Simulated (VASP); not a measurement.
# LiH12ClO6 in VASP: further runs

LiH12ClO6 is run at these levels: PBE; tasks: single point.

Everything below comes from runs of VASP 6.6.1. Logs are shortened: lines on timing, memory, paths and dates and some standing lists are left out, and cuts for length are marked.

## 1. The cell of the first run

The cell holds a disordered packing, 20 atoms: a = 6.073 Å, b = 6.073 Å, c = 6.073 Å, α = 90.00°, β = 90.00°, γ = 90.00°.

## 2. Single point, PBE

INCAR reads:

```
PREC = Accurate ; ENCUT = 650
EDIFF = 1E-6 ; ISMEAR = -1
SIGMA = 0.02 ; LREAL = False
LASPH = True ; NELM = 120
ALGO = Normal ; ISIF = 2
LWAVE = False ; LCHARG = False
GGA = PE ; NBANDS = 45
GGA_COMPAT = False
```

KPOINTS reads:

```
Automatic mesh
0
Gamma
  1 1 1
```

POSCAR reads:

```
LiH12ClO6
1.0
    6.0731780000      0.0000000000      0.0000000000
    0.0000000000      6.0731780000      0.0000000000
    0.0000000000      0.0000000000      6.0731780000
O H Li Cl
6 12 1 1
Direct
    0.7424284287      0.3173956041      0.0900352336
    0.5463366955      0.4125681809      0.7311163941
    1.0816906733      0.6437980247      0.9802775417
    0.6774377435      0.9268952762     -0.0535798556
   -0.0705726063      1.0232863255      0.5141295052
    0.9399526903      0.4331010881      0.5833189806
    0.8112556556      0.1757234845      0.1365347764
    0.6522944001      0.4228922650      0.1896041908
    0.4305982798      0.4819717123      0.6258173233
    0.5212262838      0.2579703740      0.7793942480
    1.2185383007      0.6480132807      1.1127452546
    0.9737406017      0.5886374481      1.0861693828
    0.5209792962      0.8766250553     -0.0713465010
    0.7050838951      0.8142689050      0.0553417008
   -0.0884709785      1.0704609679      0.6718558224
    0.0536786506      0.9666932206      0.4592159163
    1.0891167688      0.3853336754      0.5457933227
    0.7984616950      0.3442184635      0.5613864767
    0.0567742292      0.7074220449      0.6893260827
    0.3167369703      0.6747702768      0.4291986831
```

Potentials or basis: VASP PAW PBE potentials, release 64 (O, H, Li_sv, Cl).

Launch:

```sh
> cat potpaw_PBE.64/O/POTCAR potpaw_PBE.64/H/POTCAR potpaw_PBE.64/Li_sv/POTCAR potpaw_PBE.64/Cl/POTCAR > POTCAR
> mpirun -np 1 vasp_gam > vasp.out
```

OUTCAR:

```text
PREC = Accurate
   ENCUT = 650
   EDIFF = 1E-6
   ISMEAR = -1
   LREAL = False
   LASPH = True
   NELM = 120
   ISIF = 2
   GGA = PE

 ion  position               nearest neighbor table
   1  0.742  0.317  0.090-   7 1.00   8 1.04
   2  0.546  0.413  0.731-  10 1.00   9 1.04
   3  0.082  0.644  0.980-  12 0.98  11 1.16  19 1.82
   4  0.677  0.927  0.946-  14 0.97  13 1.00
   5  0.929  0.023  0.514-  16 0.89  15 1.01
   6  0.940  0.433  0.583-  17 0.98  18 1.02  19 1.92
   7  0.811  0.176  0.137-   1 1.00
   8  0.652  0.423  0.190-   1 1.04
   9  0.431  0.482  0.626-   2 1.04
  10  0.521  0.258  0.779-   2 1.00
  11  0.219  0.648  0.113-   3 1.16
  12  0.974  0.589  0.086-   3 0.98
  13  0.521  0.877  0.929-   4 1.00
  14  0.705  0.814  0.055-   4 0.97
  15  0.912  0.070  0.672-   5 1.01
  16  0.054  0.967  0.459-   5 0.89
  17  0.089  0.385  0.546-   6 0.98
  18  0.798  0.344  0.561-   6 1.02
  19  0.057  0.707  0.689-   3 1.82   6 1.92  20 2.24
  20  0.317  0.675  0.429-  19 2.24

  LATTYP: Found a simple cubic cell.
 ALAT       =     6.0731780000

  Lattice vectors:

 A1 = (   6.0731780000,   0.0000000000,   0.0000000000)
 A2 = (   0.0000000000,   6.0731780000,   0.0000000000)
 A3 = (   0.0000000000,   0.0000000000,   6.0731780000)

Analysis of symmetry for initial positions (statically):
=====================================================================
 Subroutine PRICEL returns:
 Original cell was already a primitive cell.

 Routine SETGRP: Setting up the symmetry group for a
 simple cubic supercell.

 Subroutine GETGRP returns: Found  1 space group operations
 (whereof  1 operations were pure point group operations)
 out of a pool of 48 trial point group operations.

The static configuration has the point symmetry C_1 .

Analysis of symmetry for dynamics (positions and initial velocities):
=====================================================================
 Subroutine PRICEL returns:
 Original cell was already a primitive cell.

 Routine SETGRP: Setting up the symmetry group for a
 simple cubic supercell.

 Subroutine GETGRP returns: Found  1 space group operations
 (whereof  1 operations were pure point group operations)
 out of a pool of 48 trial point group operations.

The dynamic configuration has the point symmetry C_1 .

 Subroutine INISYM returns: Found  1 space group operations
 (whereof  1 operations are pure point group operations),
 and found     1 'primitive' translations

----------------------------------------------------------------------------------------

                                     Primitive cell

  volume of cell :     224.0000

  direct lattice vectors                    reciprocal lattice vectors
     6.073178000  0.000000000  0.000000000     0.164658437  0.000000000  0.000000000
     0.000000000  6.073178000  0.000000000     0.000000000  0.164658437  0.000000000
     0.000000000  0.000000000  6.073178000     0.000000000  0.000000000  0.164658437

  length of vectors
     6.073178000  6.073178000  6.073178000     0.164658437  0.164658437  0.164658437

  position of ions in fractional coordinates (direct lattice)
     0.742428429  0.317395604  0.090035234
     0.546336696  0.412568181  0.731116394
     0.081690673  0.643798025  0.980277542
     0.677437744  0.926895276  0.946420144
     0.929427394  0.023286326  0.514129505
     0.939952690  0.433101088  0.583318981
[... 12 lines left out ...]
     0.056774229  0.707422045  0.689326083
     0.316736970  0.674770277  0.429198683

  ion indices of the primitive-cell ions
   primitive index   ion index
                 1           1
                 2           2
                 3           3
                 4           4
                 5           5
                 6           6
[... 12 lines left out ...]
                19          19
                20          20

----------------------------------------------------------------------------------------

 KPOINTS: Automatic mesh

Automatic generation of k-mesh.
 Grid dimensions read from file:
 generate k-points for:    1    1    1

 Generating k-lattice:

  Cartesian coordinates                     Fractional coordinates (reciprocal lattice)
     0.164658437  0.000000000  0.000000000     1.000000000  0.000000000  0.000000000
     0.000000000  0.164658437  0.000000000     0.000000000  1.000000000  0.000000000
     0.000000000  0.000000000  0.164658437     0.000000000  0.000000000  1.000000000

  Length of vectors
     0.164658437  0.164658437  0.164658437

  Shift w.r.t. Gamma in fractional coordinates (k-lattice)
     0.000000000  0.000000000  0.000000000

 Subroutine IBZKPT returns following result:
 ===========================================

 Found      1 irreducible k-points:

 Following reciprocal coordinates:
            Coordinates               Weight
  0.000000  0.000000  0.000000      1.000000
   k-points           NKPTS =      1   k-points in BZ     NKDIM =      1   number of bands    NBANDS=     45
   number of dos      NEDOS =    301   number of ions     NIONS =     20
   total plane-waves  NPLWV = 125000
   dimension x,y,z NGX =    50 NGY =   50 NGZ =   50
   dimension x,y,z NGXF=   100 NGYF=  100 NGZF=  100
   ions per type =               6  12   1   1
   NGX,Y,Z   is equivalent  to a cutoff of  13.69, 13.69, 13.69 a.u.
   NGXF,Y,Z  is equivalent  to a cutoff of  27.37, 27.37, 27.37 a.u.
 SYSTEM =  unknown system
   PREC   = accura    normal or accurate (medium, high low for compatibility)
   ISTART =      0    job   : 0-new  1-cont  2-samecut
   ICHARG =      2    charge: 1-file 2-atom 10-const
   ISPIN  =      1    spin polarized calculation?
   LNONCOLLINEAR =      F non collinear calculations
   LSORBIT =      F    spin-orbit coupling
   LASPH  =      T    aspherical Exc in radial PAW
   ENCUT  =  650.0 eV  47.77 Ry    6.91 a.u.  12.62 12.62 12.62*2*pi/ulx,y,z
   NELM   =    120;   NELMIN=  2; NELMDL= -5     # of ELM steps
   EDIFF  = 0.1E-05   stopping-criterion for ELM
   LREAL  =      F    real-space projection
   EDIFFG = 0.1E-04   stopping-criterion for IOM
   NSW    =      0    number of steps for IOM
   IBRION =     -1    ionic relax: 0-MD 1-quasi-New 2-CG
   NFREE  =      0    steps in history (QN), initial steepest desc. (CG)
   ISIF   =      2    stress and relaxation
   ISYM   =      2    0-nonsym 1-usesym 2-fastsym
   POTIM  = 0.5000    time-step for ionic-motion
   TEBEG  =    0.0;   TEEND  =   0.0 temperature during run
   PSTRESS=    0.0 pullay stress
   NELECT =      58.0000    total number of electrons
   NUPDOWN=      -1.0000    fix difference up-down
   EMIN   =  10.00;   EMAX   =-10.00  energy-range for DOS
   EFERMI =   0.00;   METHOD = LEGACY
   ISMEAR =    -1;   SIGMA  =   0.02  broadening in eV -4-tet -1-fermi 0-gaus
   EFERMI_NEDOS =   21; number of points for ismear=-14 and -15
   IALGO  =     38    algorithm
   IMIX   =      4    mixing-type and parameters
     AMIX     =   0.40;   BMIX     =  1.00
     AMIX_MAG =   1.60;   BMIX_MAG =  1.00
  volume/ion in A,a.u.               =      11.20        75.58
  Fermi-wavevector in a.u.,A,eV,Ry     =   1.043442  1.971819 14.813621  1.088770
  Thomas-Fermi vector in A             =   2.178151
   LORBIT       =      0    0 simple, 1 ext, 2 COOP (PROOUT), +10 PAW based schemes
   GGA     = PE    functional components
   LHFCALC =     F    Hartree Fock is set to
   AEXX    =    0.0000 exact exchange contribution
   IVDW    =     0    specifies the selected vdW correction
   LEPSILON=     F    determine dielectric tensor
   LRPA    =     F    only Hartree local field effects (RPA)
 non-spin polarized calculation
  energy-cutoff  :      650.00
  volume of cell :      224.00
 maximum number of plane-waves:      4193
 NGX is ok and might be reduce to    50

 number of electron      58.0000001 magnetization

 Free energy of the ion-electron system (eV)
  ---------------------------------------------------
  ext. energy  EPLUGINS =         0.00000000
  ---------------------------------------------------
  free energy    TOTEN  =       -91.04396568 eV

  energy without entropy =      -91.04396568  energy(sigma->0) =      -91.04396568

 E-fermi :  -2.0041     XC(G=0):  -6.8999

 val. band max:       -2.5161082772   @ k =   0.0000   0.0000   0.0000
 cond. band min:       1.0434489418   @ k =   0.0000   0.0000   0.0000
 fundamental gap:      3.5595572190
 Fermi energy:        -2.0040974821

 k-point     1 :       0.0000    0.0000    0.0000
  band No.  band energies     occupation
      1     -45.6726      2.00000
      2     -22.2971      2.00000
      3     -22.1545      2.00000
      4     -21.0912      2.00000
      5     -20.8473      2.00000
      6     -20.4671      2.00000
[... 33 lines left out ...]
     40       7.0743      0.00000
     41       7.1468      0.00000
 [bands above 41 left out]

------------------------ aborting loop because EDIFF is reached ----------------------------------------

  FORCE on cell =-STRESS in cart. coord.  units (eV):
  Direction    XX          YY          ZZ          XY          YZ          ZX
  --------------------------------------------------------------------------------------
  -------------------------------------------------------------------------------------
  Total        0.9086015      2.6565772     -0.8349104     -0.5350747     -1.6200995     -1.0909627
  in kB        6.4988427     19.0013738     -5.9717608     -3.8271629    -11.5878869     -7.8031951
  external PRESSURE =       6.5094852 kB  Pullay stress =       0.0000000 kB

 VOLUME and BASIS-vectors are now :
 -----------------------------------------------------------------------------
  energy-cutoff  :      650.00
  volume of cell :      224.00
      direct lattice vectors                 reciprocal lattice vectors
     6.073178000  0.000000000  0.000000000     0.164658437  0.000000000  0.000000000
     0.000000000  6.073178000  0.000000000     0.000000000  0.164658437  0.000000000
     0.000000000  0.000000000  6.073178000     0.000000000  0.000000000  0.164658437

 POSITION                                       TOTAL-FORCE (eV/Angst)
 -----------------------------------------------------------------------------------
      4.50890      1.92760      0.54680        -0.304410      1.777974      0.701041
      3.31800      2.50560      4.44020        -0.881250     -0.381821     -0.634140
      0.49612      3.90990      5.95340         3.120966      0.467771      3.464061
      4.11420      5.62920      5.74778        -1.861523     -1.291118     -0.232669
      5.64458      0.14142      3.12240        -5.547540      1.350005      2.550403
      5.70850      2.63030      3.54260        -0.577080      1.007485      0.182123
[... 12 lines left out ...]
      0.34480      4.29630      4.18640        -0.945137     -0.360163      0.069842
      1.92360      4.09800      2.60660         0.370489      0.806651     -1.043744
 -----------------------------------------------------------------------------------
    total drift:                               -0.000018      0.000084      0.000498

  FREE ENERGIE OF THE ION-ELECTRON SYSTEM (eV)
  ---------------------------------------------------
  free  energy   TOTEN  =       -91.0439656812 eV

  energy  without entropy=      -91.0439656812  energy(sigma->0) =      -91.04396568
```

It took 30 s on 1 thread of Intel Xeon 8481C, shared host; peak memory 0.34 GiB.

What came out:

```yaml
Free_energy: -91.0440 eV
Pressure: 0.7 GPa
Largest_force: 6.253 eV/Å
```

Forces in eV/Å, atoms in the order of the input:
```
O   -0.304  1.778  0.701
O   -0.881 -0.382 -0.634
O    3.121  0.468  3.464
O   -1.862 -1.291 -0.233
O   -5.548  1.350  2.550
O   -0.577  1.007  0.182
H   -1.287  1.487  0.915
H    1.600 -2.714 -0.635
H    1.148 -1.379  1.117
H   -0.303  1.286 -0.247
H   -2.418  0.098 -2.486
H   -0.453 -0.628 -0.601
H    0.842  0.899 -0.586
H    1.009 -0.196  0.425
H    0.941 -0.668 -1.474
H    4.844 -1.688 -1.207
H   -1.241 -0.838 -0.608
H    1.944  0.964  0.328
Li  -0.945 -0.360  0.070
Cl   0.370  0.807 -1.044
```

Stress tensor (GPa, compression positive):
```
 0.65 -0.38 -0.78
-0.38  1.90 -1.16
-0.78 -1.16 -0.60
```

Levels at points of the mesh, in eV from the Fermi level:
```tsv
k point	band 27	band 28	band 29	band 30	band 31	band 32
(0.00, 0.00, 0.00)	-1.13	-1.00	-0.51	3.05	5.90	6.10
```

Caveat: the k points lie up to 1.03 Å⁻¹ apart, too coarse for converged energies, forces and pressures; the atoms stand as in a frame of molecular dynamics.

(Continued in part 2 of 2.)
